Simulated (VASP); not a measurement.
## SrB6: single point with r2SCAN

SrB6, a slab with vacuum:

```xyz
7
Lattice="-4.1522 0.0000 0.0000 0.2124 4.1327 0.0000 0.0000 0.0000 -20.6376" Properties=species:S:1:pos:R:3 pbc="T T T"
Sr   -0.0128    0.0854   -8.5000
B    -2.1028    3.3561  -10.6343
B    -2.0668    1.0275  -10.9042
B    -3.1674    2.0386  -10.6245
B    -0.8048    2.1796  -10.7862
B    -2.1341    2.0843  -12.1376
B    -1.9806    2.1877   -9.7983
```

```yaml
Program: VASP 6.6.1
Task: single point
Functional: r2SCAN
Potentials_or_basis: VASP PAW PBE potentials, release 64 (Sr_sv, B)
Cutoff: 460 eV
k_mesh: 4 × 4 × 1, shifted
Occupations: gaussian, width 0.0758 eV
Spin: no spin polarisation
Dipole_correction: yes
Further_INCAR_settings: ALGO = Normal; EDIFF = 1e-06; NBANDS = 23
```

```json
{"Largest force": "11.223 eV/Å", "Band gap on the k mesh": "0.08 eV"}
```

Forces on the atoms (eV/Å):
```
Sr   -0.076  -0.005  -2.235
B     1.017   7.460  -4.530
B     1.593  -8.353  -0.426
B   -10.403   2.710  -3.223
B     4.844  -0.589  -1.939
B     0.902   1.454   3.774
B     2.123  -2.677   8.579
```

Levels at points of the mesh, in eV from the valence-band top:
| k point | band 10 | band 11 | band 12 | band 13 | band 14 | band 15 | band 16 | band 17 | band 18 | band 19 |
| --- | --- | --- | --- | --- | --- | --- | --- | --- | --- | --- |
| (0.12, 0.12, 0.00) | -3.17 | -2.02 | -1.55 | -0.88 | 0.00 | 0.08 | 1.38 | 2.23 | 3.27 | 3.94 |

Run time: 14 min on 1 thread of Intel Xeon 8481C (shared host), peak memory 0.42 GiB.

Caveat: the PAW data sets were made with another functional, which shifts forces and pressure a little.
